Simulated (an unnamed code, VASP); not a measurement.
## RbCl: VASP beside the unnamed code

```
Rb Cl
1.0
     0.00000    3.20716    3.20716
     3.20716    0.00000    3.20716
     3.20716    3.20716    0.00000
Rb Cl
1 1
Direct
  0.00000 0.00000 0.00000
  0.50000 0.50000 0.50000
```

Change from the starting cell: volume scaled by 0.94.

Alike in both runs: task single point; functional PBEsol; dispersion D3(BJ); k mesh 7 × 7 × 7; occupations fermi-dirac, width 0.05 eV; no spin polarisation.

|  | VASP | unnamed code |
| --- | --- | --- |
| version | VASP 6.6.1 | unnamed code |
| potentials or method | VASP PAW PBE potentials, release 64 (Rb_sv, Cl), cutoff 500 eV | all-electron LAPW, scalar-relativistic |

|  | VASP | unnamed code | unnamed code less VASP |
| --- | --- | --- | --- |
| gap on the k mesh at the Fermi level (eV) | 5.08 | 5.08 | +0.005 |
| least direct gap on the mesh (eV) | 5.08 | 5.08 | +0.005 |
| pressure (GPa) | 0.1 | 0.1 | -0.03 |

VASP's potentials were made for PBE, not for PBEsol. The unnamed code ran all-electron here, and VASP with PAW potentials.

How long it took:

|  | VASP | unnamed code |
| --- | --- | --- |
| wall time | not given | 2.9 s |
| run on | 1 core | 1 thread |
| processor | AMD EPYC 7R13 | Arm Neoverse V2 |
| launch command | `mpirun -np 1 vasp_std > vasp.out` | `dft run input.yaml --threads 1 --pin off --max-ram 3072MiB --backend cpu --events-out ev --progress --plain --runs-dir out` |

Each time is that of a single run on a shared host, so it is rough. A run may also have computed things that aren't shown. The unnamed code was a development build.
